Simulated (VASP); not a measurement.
Wanted: the native input for a VASP 6.6.1 run.

```yaml
Task: single point
Functional: r2SCAN
Potentials_or_basis: VASP PAW PBE potentials, release 64 (Pd, Ni, O)
Cutoff: 520 eV
k_mesh: 7 × 7 × 3, shifted
Occupations: fermi-dirac, width 0.0245 eV
Spin: collinear spin, ferromagnetic start
Starting_moments: "[0.0, -0.9, 0.0, 0.0] μB"
Dipole_correction: no
Further_INCAR_settings: ALGO = Normal; EDIFF = 1e-06; NBANDS = 28
```

Crystal: NiPdO2.

```xyz
4
Lattice="1.4686 2.4107 -0.0212 -1.4720 2.4127 0.0700 -0.1898 -1.5487 5.8851" Properties=species:S:1:pos:R:3 pbc="T T T"
Pd    1.2600    2.6592    0.1557
Ni   -0.2035    1.7306    3.0623
O    -0.0739   -0.0463    1.9499
O    -0.0290    3.1898    3.8609
```

The input as run:

POSCAR

```
NiPdO2
1.0
    1.4685980000      2.4107240000     -0.0211510000
   -1.4720150000      2.4126980000      0.0700000000
   -0.1898140000     -1.5487250000      5.8850520000
Pd Ni O
1 1 2
Direct
    0.9915960000      0.1296650000      0.0284840000
    0.4889510000      0.5595920000      0.5154470000
    0.0928040000      0.1001970000      0.3304760000
    0.9028830000      0.8367810000      0.6493420000
```

INCAR.step1

```
SYSTEM = NiPdO2
ALGO = Normal
EDIFF = 1E-4
ENCUT = 520
GGA = PE
ISMEAR = -1
ISPIN = 2
LASPH = .True.
LCHARG = .False.
LMAXMIX = 4
LREAL = .False.
LWAVE = .True.
MAGMOM = 0 -0.9 0 0
NBANDS = 28
NELM = 150
PREC = Accurate
SIGMA = 0.0245
```

INCAR.step2

```
SYSTEM = NiPdO2
ALGO = Normal
EDIFF = 1E-6
ENCUT = 520
ISIF = 2
ISMEAR = -1
ISPIN = 2
ISTART = 1
LASPH = .True.
LCHARG = .False.
LMAXMIX = 4
LMIXTAU = .True.
LORBIT = 11
LREAL = .False.
LWAVE = .False.
MAGMOM = 0 -0.9 0 0
METAGGA = R2SCAN
NBANDS = 28
NELM = 150
PREC = Accurate
SIGMA = 0.0245
```

KPOINTS

```
Automatic mesh
0
Gamma
  7 7 3
  0.5 0.5 0.5
```

Potentials or basis: VASP PAW PBE potentials, release 64 (Pd, Ni, O).

Run with:

```console
$ cat potpaw_PBE.64/Pd/POTCAR potpaw_PBE.64/Ni/POTCAR potpaw_PBE.64/O/POTCAR > POTCAR
$ cp INCAR.step1 INCAR
$ mpirun -np 1 vasp_std > vasp.out
$ cp INCAR.step2 INCAR
$ mpirun -np 1 vasp_std > vasp.out
```

It gave:

| Property | Result |
| --- | --- |
| Pressure | 20.7 GPa |
| Largest force | 6.114 eV/Å |
| Band gap on the k mesh | zero (filled and empty bands overlap) |
| Net moment | 0.00 μB per cell |
| Valence electrons inside the program's atomic spheres | Pd 9.52; Ni 9.63; O 5.04, 5.06 |

Caveat: the k points lie up to 0.36 Å⁻¹ apart; the PAW data sets were made with another functional, which shifts forces and pressure a little; semilocal functionals often make such compounds metallic where correlation or magnetic order opens a gap, which also shifts bond lengths.

It took 15 min on 1 thread of AMD EPYC 7R43 64-Core Processor (Zen 3) (shared host), peak memory 0.27 GiB.
